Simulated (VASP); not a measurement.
Wanted: the native input for a VASP 6.6.1 run.

| Item | Value |
| --- | --- |
| Task | single point |
| Functional | LDA |
| Potentials or basis | VASP PAW LDA potentials, release 64 (C) |
| Cutoff | 600 eV |
| k mesh | 6 × 6 × 2, shifted |
| Occupations | gaussian, width 0.1 eV |
| Spin | no spin polarisation |
| Dipole correction | no |
| Further INCAR settings | ALGO = Normal; EDIFF = 1e-06; NBANDS = 16 |

The structure of C lies in POSCAR:

```
C
1.0
    1.2280479700     -2.1270618200      0.0000000000
    1.2280479700      2.1270618200      0.0000000000
    0.0000000000      0.0000000000      7.1732677600
C
4
Direct
    0.0833794600      0.9166205400      0.7531376000
    0.5833794600      0.4166205400      0.2468624000
    0.9166205400      0.0833794600      0.2468624000
    0.4166205400      0.5833794600      0.7531376000
```

These files were run (other wordings do the same):

INCAR

```
SYSTEM = C
PREC = Accurate
ENCUT = 600
EDIFF = 1E-6
ISMEAR = 0
SIGMA = 0.1
LREAL = .FALSE.
LASPH = .TRUE.
NELM = 120
ALGO = Normal
ISIF = 2
LWAVE = .FALSE.
LCHARG = .TRUE.
LELF = .TRUE.
LVHAR = .TRUE.
NBANDS = 16
GGA_COMPAT = .FALSE.
```

KPOINTS

```
Automatic mesh
0
Gamma
  6 6 2
  0.5 0.5 0.5
```

Potentials or basis: VASP PAW LDA potentials, release 64 (C).

The run is started by

```bash
$ cat potpaw_LDA.64/C/POTCAR > POTCAR
$ mpirun -np 1 vasp_std > vasp.out
```

Results of the run:

* Pressure: -3.7 GPa
* Largest force: 0.024 eV/Å

Caveat: the cell stands under tension.

It took 12 s on 1 thread of Intel(R) Xeon(R) Platinum 8488C (Sapphire Rapids) (shared host), peak memory 0.14 GiB.
